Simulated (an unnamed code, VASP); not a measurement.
One calculation of WS2, two programs

The input INCAR:

```
PREC     = Accurate       # precision mode
ENCUT    = 400            # plane-wave cutoff, eV
EDIFF    = 1E-6           # SCF threshold, eV
ISMEAR   = 0              # smearing method
SIGMA    = 0.04           # smearing width, eV
LREAL    = F              # projectors in reciprocal space
LASPH    = T              # aspherical terms in the spheres
NELM     = 120            # most SCF steps
ALGO     = Normal         # electronic algorithm
ISIF     = 2              # what is computed and relaxed
LWAVE    = F              # write WAVECAR
LCHARG   = F              # write CHGCAR
LDIPOL   = T            
IDIPOL   = 3            
DIPOL    = 0.5 0.5 0.649
GGA      = PS             # functional
IVDW     = 13             # dispersion correction
NBANDS   = 20             # bands
GGA_COMPAT= F            
NELMDL   = -8
```

The input KPOINTS:

```
Automatic mesh
0
Gamma
  12 12 1
```

File POSCAR:

```
WS2
1.0
    3.1307380321      0.0000000000      0.0000000000
   -1.5653690161      2.7112986684      0.0000000000
    0.0000000000      0.0000000000     27.5028605914
S W
2 1
Direct
    0.3333333333      0.6666666667      0.5898117192
    0.3333333333      0.6666666667      0.7074436990
    0.6666666667      0.3333333333      0.6508693237
```

Input for the unnamed code:

```yaml
crystal:
  lattice:
    - [3.1307380321, 0.0, 0.0]
    - [-1.5653690161, 2.7112986684, 0.0]
    - [0.0, 0.0, 27.5028605914]
  atoms:
    - { symbol: S, position: [0.3333333333, 0.6666666667, 0.5898117192] }
    - { symbol: W, position: [0.6666666667, 0.3333333333, 0.6508693237] }
    - { symbol: S, position: [0.3333333333, 0.6666666667, 0.707443699] }
basis:
  ecutwfc: 420
kpoints:
  mp_grid: { grid: [12, 12, 1] }
hamiltonian:
  xc: pbesol
  dispersion: d4
  pseudopotentials: { kind: paw, paw: { folder: soft_1 } }
scf:
  occupations: { method: gaussian, width: 0.04 }
  n_extra_bands: 7
  max_iter: 160
output:
  forces: true
  eigenvalues: true
  write_density: true
  write_potential: true
  elf: true
  volumetric_format: npy
efield:
  axis: 3
  dipole_correction: true
```

Alike in both runs: task single point; functional PBEsol; dispersion D4; k mesh 12 × 12 × 1; occupations gaussian, width 0.04 eV; no spin polarisation.

|  | VASP | unnamed code |
| --- | --- | --- |
| version | VASP 6.6.1 | unnamed code |
| potentials or method | VASP PAW PBE potentials, release 64 (S, W_sv), cutoff 400 eV | scalar-relativistic, plane waves, PAW |
| valence electrons in the cell | 26 | 26 |

The unnamed code gave:

| Quantity | Value |
| --- | --- |
| gap on the k mesh at the Fermi level (eV) | 1.79 |
| least direct gap on the mesh (eV) | 2.12 |
| rms of the force components (eV/Å) | 0.863 |

Q: Estimate VASP's values.

A: gap on the k mesh at the Fermi level (eV): 1.79; least direct gap on the mesh (eV): 2.13; rms of the force components (eV/Å): 0.861.

VASP's potentials were made for PBE, not for PBEsol, and the unnamed code warns of the same on its side.

Spin-orbit coupling is off throughout.

How long it took:

- unnamed code: 6.1 s of wall time on 4 threads of an Arm Neoverse N1, started by `dft run input.yaml --threads 4 --pin off --max-ram 10240MiB --backend cpu --events-out ev --progress --plain --runs-dir out`.

Each run was timed once on a host shared with other jobs, which can slow it. A time includes anything else that the run computed. The unnamed code was a development build. These times show the scale of the cost.
